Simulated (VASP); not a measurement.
# Be3Si (I4/mmm) in VASP: a series of runs, part 2 of 2

VASP 6.6.1. Earlier steps stand in the parts before.

### 3 Single point, PBE

This run uses another cell than the first one, of 9.36 Å³/atom.

Contents of INCAR:

```
ALGO = Fast
EDIFF = 1E-6
ENCUT = 520
GGA = PE
ISIF = 2
ISMEAR = -1
LASPH = T
LCHARG = F
LREAL = F
LWAVE = F
NBANDS = 13
NELM = 80
PREC = Accurate
SIGMA = 0.05
```

Contents of KPOINTS:

```
k-points
0
Gamma
  11 11 11
```

Contents of POSCAR:

```
Be3Si
1.0
   -1.6707487611      1.6707487611      3.3532535351
    1.6707487611     -1.6707487611      3.3532535351
    1.6707487611      1.6707487611     -3.3532535351
Si Be
1 3
Direct
    0.0000000000      0.0000000000      0.0000000000
    0.5000000000      0.5000000000      0.0000000000
    0.2500000000      0.7500000000      0.5000000000
    0.7500000000      0.2500000000      0.5000000000
```

Potentials or basis: VASP PAW PBE potentials, release 64 (Si, Be).

Run with:

```sh
$ cat potpaw_PBE.64/Si/POTCAR potpaw_PBE.64/Be/POTCAR > POTCAR
$ mpirun -np 1 vasp_std > vasp.out
```

OUTCAR:

```text
EDIFF = 1E-6
   ENCUT = 520
   GGA = PE
   ISIF = 2
   ISMEAR = -1
   LASPH = T
   LREAL = F
   NELM = 80
   PREC = Accurate

 ion  position               nearest neighbor table
   1  0.000  0.000  0.000-   2 2.36   2 2.36   2 2.36   2 2.36   4 2.37   3 2.37   4 2.37   3 2.37
                             4 2.37   4 2.37   3 2.37   3 2.37
   2  0.500  0.500  0.000-   1 2.36   1 2.36   1 2.36   1 2.36   4 2.37   3 2.37   4 2.37   4 2.37
                             3 2.37   3 2.37   4 2.37   3 2.37
   3  0.250  0.750  0.500-   4 2.36   4 2.36   4 2.36   4 2.36   2 2.37   1 2.37   2 2.37   2 2.37
                             1 2.37   1 2.37   2 2.37   1 2.37
   4  0.750  0.250  0.500-   3 2.36   3 2.36   3 2.36   3 2.36   2 2.37   1 2.37   2 2.37   1 2.37
                             2 2.37   2 2.37   1 2.37   1 2.37

  LATTYP: Found a body centered tetragonal cell.
 ALAT       =     3.3414975222
 C/A-ratio  =     2.0070363739

  Lattice vectors:

 A1 = (  -1.6707487611,   1.6707487611,   3.3532535351)
 A2 = (   1.6707487611,  -1.6707487611,   3.3532535351)
 A3 = (   1.6707487611,   1.6707487611,  -3.3532535351)

Analysis of symmetry for initial positions (statically):
=====================================================================
 Subroutine PRICEL returns:
 Original cell was already a primitive cell.

 Routine SETGRP: Setting up the symmetry group for a
 body centered tetragonal supercell.

 Subroutine GETGRP returns: Found 16 space group operations
 (whereof 16 operations were pure point group operations)
 out of a pool of 16 trial point group operations.

The static configuration has the point symmetry D_4h.

Analysis of symmetry for dynamics (positions and initial velocities):
=====================================================================
 Subroutine PRICEL returns:
 Original cell was already a primitive cell.

 Routine SETGRP: Setting up the symmetry group for a
 body centered tetragonal supercell.

 Subroutine GETGRP returns: Found 16 space group operations
[... 132 lines left out ...]
   GGA     = PE    functional components
   LHFCALC =     F    Hartree Fock is set to
   AEXX    =    0.0000 exact exchange contribution
   IVDW    =     0    specifies the selected vdW correction
   LEPSILON=     F    determine dielectric tensor
   LRPA    =     F    only Hartree local field effects (RPA)
 non-spin polarized calculation
 RMM-DIIS sequential band-by-band and
  energy-cutoff  :      520.00
  volume of cell :       37.44
 maximum number of plane-waves:      1027
   NGX = 15   NGY = 15   NGZ = 15

 number of electron      10.0000000 magnetization

 Free energy of the ion-electron system (eV)
  ---------------------------------------------------
  ext. energy  EPLUGINS =         0.00000000
  ---------------------------------------------------
  free energy    TOTEN  =       -15.60703416 eV

  energy without entropy =      -15.59826351  energy(sigma->0) =      -15.60264883

 E-fermi :   8.5329     XC(G=0): -10.8857

 val. band max:        8.5301956812   @ k =   0.0909   0.0909   0.0000
 cond. band min:       8.5579554789   @ k =  -0.0909   0.1818   0.0909
 fundamental gap:      0.0277597977
 Fermi energy:         8.5328714385

 k-point     1 :       0.0000    0.0000    0.0000
  band No.  band energies     occupation
      1      -4.5689      2.00000
      2       4.9997      2.00000
      3       7.9399      1.99999
      4       7.9399      1.99999
      5       8.6112      0.34516
      6       8.6112      0.34516
      7       9.5398      0.00000
      8       9.5900      0.00000
      9      10.7946      0.00000
     10      13.5703      0.00000
     11      16.1456      0.00000
     12      16.4575      0.00000
     13      16.4575      0.00000
[... 354 lines left out ...]
  band No.  band energies     occupation
      1      -3.8492      2.00000
      2       4.9547      2.00000
      3       5.3314      2.00000
      4       6.2975      2.00000
      5       6.5944      2.00000
      6       8.0630      1.99983
      7       9.2585      0.00000
      8      12.0889      0.00000
      9      14.0861      0.00000
     10      15.1548      0.00000
     11      15.9771      0.00000
     12      17.2431      0.00000
     13      17.6846      0.00000

 [... further k-points ...]
[... 5 lines left out ...]
  --------------------------------------------------------------------------------------
  -------------------------------------------------------------------------------------
  Total        1.6409345      1.6409345      1.5804523      0.0000000      0.0000000      0.0000000
  in kB       70.2187591     70.2187591     67.6306071      0.0000000      0.0000000      0.0000000
  external PRESSURE =      69.3560417 kB  Pullay stress =       0.0000000 kB

 VOLUME and BASIS-vectors are now :
 -----------------------------------------------------------------------------
  energy-cutoff  :      520.00
  volume of cell :       37.44
      direct lattice vectors                 reciprocal lattice vectors
    -1.670748761  1.670748761  3.353253535     0.000000000  0.299267018  0.149108916
     1.670748761 -1.670748761  3.353253535     0.299267018  0.000000000  0.149108916
     1.670748761  1.670748761 -3.353253535     0.299267018  0.299267018  0.000000000

 POSITION                                       TOTAL-FORCE (eV/Angst)
 -----------------------------------------------------------------------------------
      0.00000      0.00000      0.00000        -0.000000      0.000000      0.000000
      0.00000      0.00000      3.35325        -0.000000      0.000000      0.000000
      1.67075      0.00000      1.67663        -0.000000      0.000000     -0.000000
      0.00000      1.67075      1.67663         0.000000     -0.000000     -0.000000
 -----------------------------------------------------------------------------------
    total drift:                                0.000000     -0.000000     -0.000000

  FREE ENERGIE OF THE ION-ELECTRON SYSTEM (eV)
  ---------------------------------------------------
  free  energy   TOTEN  =       -15.6070341633 eV

  energy  without entropy=      -15.5982635060  energy(sigma->0) =      -15.60264883
```

It took 41 s on 1 thread of Intel Xeon 8481C, shared host; peak memory 0.2 GiB.

What came out:

| Property | Result |
| --- | --- |
| Free energy | -15.6070 eV |
| Pressure | 6.9 GPa |
| Band gap on the k mesh | zero (bands 5 and 6 overlap by 5.26 eV) |

Levels at points of the mesh, in eV from the Fermi level:
```
           k point  band 2  band 3  band 4  band 5  band 6  band 7  band 8  band 9
(0.00, 0.00, 0.00)   -3.53   -0.59   -0.59    0.08    0.08    1.01    1.06    2.26
```

Caveat: the cell stands under pressure.

### 4 Single point, PBE

This run uses another cell than the first one, of 9.76 Å³/atom.

Contents of INCAR:

```
PREC = Accurate
ENCUT = 520
EDIFF = 1E-6
ISMEAR = -1
SIGMA = 0.05
LREAL = False
LASPH = True
NELM = 100
ALGO = Fast
ISIF = 2
LWAVE = False
LCHARG = True
GGA = PE
LELF = True
LVHAR = True
NBANDS = 13
```

Contents of KPOINTS:

```
Automatic mesh
0
Gamma
  11 11 11
```

Contents of POSCAR:

```
Be3Si
1.0
   -1.6941189034      1.6941189034      3.4001582608
    1.6941189034     -1.6941189034      3.4001582608
    1.6941189034      1.6941189034     -3.4001582608
Si Be
1 3
Direct
    0.0000000000      0.0000000000      0.0000000000
    0.5000000000      0.5000000000      0.0000000000
    0.2500000000      0.7500000000      0.5000000000
    0.7500000000      0.2500000000      0.5000000000
```

Run with:

```sh
$ cat potpaw_PBE.64/Si/POTCAR potpaw_PBE.64/Be/POTCAR > POTCAR
$ mpirun -np 1 vasp_std > vasp.out
```

It took 44 s on 1 thread of Intel Xeon Platinum 8259CL at 2.50GHz (Skylake/Cascade Lake), shared host; peak memory 0.2 GiB.

It converged, with:

```yaml
Free_energy: -15.6478 eV
Pressure: 1.4 GPa
Band_gap_on_the_k_mesh: zero (bands 5 and 6 overlap by 5.16 eV)
```

Stress tensor (GPa, compression positive):
```
1.46 0.00 0.00
0.00 1.46 0.00
0.00 0.00 1.35
```

Levels at points of the mesh, in eV from the Fermi level:
| k point | band 3 | band 4 | band 5 | band 6 | band 7 | band 8 |
| --- | --- | --- | --- | --- | --- | --- |
| (0.00, 0.00, 0.00) | -0.58 | -0.58 | 0.13 | 0.13 | 0.91 | 1.13 |

### 5 Summary

```tsv
cell	gap on the mesh (eV)	pressure (GPa)
a = 4.243 Å, angles 131.9, 131.9, 70.3°, 4 atoms	none	-5.1
a = 4.102 Å, angles 131.9, 131.9, 70.3°, 4 atoms	none	6.9
a = 4.159 Å, angles 131.9, 131.9, 70.3°, 4 atoms	none	1.4
```

Alike in all rows: task single point; level PBE; potentials or basis VASP PAW PBE potentials, release 64 (Si, Be); no spin polarisation; k mesh 11 × 11 × 11; cutoff (eV) 520; smearing fermi-dirac 0.05 eV.

Caveats: the cell stands under tension (at least some runs); the cell stands under pressure (at least some runs).

Total energies depend on the potentials used, so only differences within one code and one set of settings carry meaning.

The gap in the log of VASP goes by the Fermi energy; the results here count the filled bands.